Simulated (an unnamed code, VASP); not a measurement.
# Two plane-wave programs on Ti2AgSb3

```
Sb Ti Ag
1.0
     3.95668    0.00000    0.00000
     0.00000    3.95668    0.00000
     0.00000    0.00000    8.71693
Sb Ti Ag
3 2 1
Direct
  0.00000 0.50000 0.38350
  0.50000 0.00000 0.61650
  0.50000 0.50000 0.00000
  0.00000 0.50000 0.73150
  0.50000 0.00000 0.26850
  0.00000 0.00000 0.00000
```

Alike in both runs: task single point; functional r2SCAN; k mesh 9 × 9 × 4; occupations fermi-dirac, width 0.0993 eV; no spin polarisation.

|  | VASP | unnamed code |
| --- | --- | --- |
| version | VASP 6.6.1 | unnamed code |
| potentials or method | VASP PAW PBE potentials, release 64 (Sb, Ti_sv, Ag) | PAW plane waves |
| plane-wave cutoff (eV) | 520 | 500 |
| valence electrons in the cell | 50 | 88 |

```tsv
	VASP	unnamed code	unnamed code less VASP
pressure (GPa)	-6.1	-6.2	-0.08
rms of the force components (eV/Å)	0.135	0.136	+0.0008
```

VASP's potentials were made for PBE, not for r2SCAN. The functional is the same, so the differences come from potentials, cutoffs and numerics. VASP's potentials hold 50 valence electrons a cell and the unnamed code's 88, so a difference there can come from the potentials and not from the codes.

Spin-orbit coupling is off throughout.
